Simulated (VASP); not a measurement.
**ScMo: single point with PBE**

Crystal: ScMo.

```
Sc Mo
1.0
     3.31670    0.00000    0.00000
     0.00000    3.31670    0.00000
     0.00000    0.00000    3.31670
Sc Mo
1 1
Direct
  0.00000 0.00000 0.00000
  0.50000 0.50000 0.50000
```

| Quantity | Value |
| --- | --- |
| Program | VASP 6.6.1 |
| Task | single point |
| Functional | PBE |
| Potentials or basis | VASP PAW PBE potentials, release 64 (Sc_sv, Mo_sv) |
| Cutoff | 500 eV |
| k mesh | 16 × 16 × 16 |
| Occupations | gaussian, width 0.1 eV |
| Spin | no spin polarisation |
| Dipole correction | no |
| Further INCAR settings | ALGO = Normal; EDIFF = 1e-06; NBANDS = 20 |

```
Pressure               : 0.3 GPa
Band gap on the k mesh : zero (an odd number of electrons rules out a gap without spin polarisation)
```

Levels at points of the mesh, in eV from the Fermi level:
| k point | band 9 | band 10 | band 11 | band 12 | band 13 | band 14 | band 15 | band 16 |
| --- | --- | --- | --- | --- | --- | --- | --- | --- |
| (0.00, 0.00, 0.00) | -5.68 | -2.88 | -2.88 | 0.61 | 0.61 | 0.61 | 3.51 | 3.51 |
| (0.50, 0.00, 0.00) | -2.87 | -1.87 | -1.41 | 0.24 | 0.24 | 0.92 | 1.51 | 2.51 |
| (0.50, 0.50, 0.00) | -3.08 | -2.91 | -0.98 | -0.98 | 1.81 | 1.81 | 2.60 | 2.85 |
| (0.50, 0.50, 0.50) | -1.56 | -1.56 | -1.56 | 0.24 | 0.24 | 0.24 | 2.69 | 2.69 |

It took 50 s on 1 thread of Intel(R) Xeon(R) Processor (Emerald Rapids), with other jobs on the host, peak memory 0.23 GiB.
